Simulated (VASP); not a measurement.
The system is MgSe.

```
CELL_PARAMETERS angstrom
0.00000 2.97354 2.97354
2.97354 0.00000 2.97354
2.97354 2.97354 0.00000
ATOMIC_POSITIONS crystal
Mg 0.00000 0.00000 0.00000
Se 0.25000 0.25000 0.25000
```

Base run:

```yaml
Program: VASP 6.6.1
Functional: r2SCAN
Potentials_or_basis: VASP PAW PBE potentials, release 64 (Mg, Se)
Cutoff: 660 eV
k_mesh: 8 × 8 × 8
Occupations: gaussian, width 0.01 eV
Spin: no spin polarisation
```

Its results: band gap on the k mesh 3.32 eV, direct; pressure -0.2 GPa.

Task: The run is repeated on the same cell with these changes: functional from r2SCAN to PBE; cutoff from 660 eV to 600 eV; occupations from gaussian, width 0.01 eV to fermi-dirac, width 0.02 eV. What comes out?

Result: Band gap on the k mesh 2.64 eV, direct; pressure 1.1 GPa.

Caveats: the PAW data sets were made with another functional, which shifts forces and pressure a little (some runs).

Wall-clock times with 2 atoms in the input: PBE single point, 18 s; r2SCAN single point, 68 s. They ran on one MPI rank of Intel Xeon Platinum 8375C (Ice Lake). Launch command: `mpirun -np 1 vasp_std > vasp.out`. This isn't a like-for-like benchmark. The hosts were shared, so the times are rough.
